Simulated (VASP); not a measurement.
Input of a VASP 6.6.1 run:

INCAR

```
SYSTEM = GaAs
PREC = Accurate ; ENCUT = 400
EDIFF = 1E-6 ; ISMEAR = 0
SIGMA = 0.02 ; LREAL = .False.
LASPH = .True. ; NELM = 120
ALGO = Normal ; ISIF = 2
LWAVE = .False. ; LCHARG = .False.
LDIPOL = .True. ; IDIPOL = 3
DIPOL = 0.5 0.5 0.500 ; NBANDS = 16
GGA_COMPAT = .False. ; NELMDL = -8
```

File KPOINTS:

```
regular mesh
0
Gamma
  12 12 1
  0 0 0
```

POSCAR

```
GaAs
1.0
    3.9600000000      0.0000000000      0.0000000000
   -1.9800000000      3.4294605990      0.0000000000
    0.0000000000      0.0000000000     28.0000000000
Ga As
1 1
Direct
    0.3333333333      0.6666666667      0.5101964286
    0.6666666667      0.3333333333      0.4898035714
```

Potentials or basis: VASP PAW LDA potentials, release 64 (Ga_d, As).

Launch:

```console
$ cat potpaw_LDA.64/Ga_d/POTCAR potpaw_LDA.64/As/POTCAR > POTCAR
$ mpirun -np 1 vasp_std > vasp.out
```

Question: What does it give for the band gap on the k mesh?

Answer: 1.34 eV (least direct gap 1.41 eV).

Question: Predict the largest force.

Answer: 0.085 eV/Å.

Forces on the atoms (eV/Å):
```
Ga   0.000  0.000 -0.085
As   0.000  0.000  0.085
```

The LDA single point behind this (2 atoms in its input) took 2 min of wall time on one MPI rank of Intel Xeon (Emerald Rapids). The host was shared, so the time is rough.
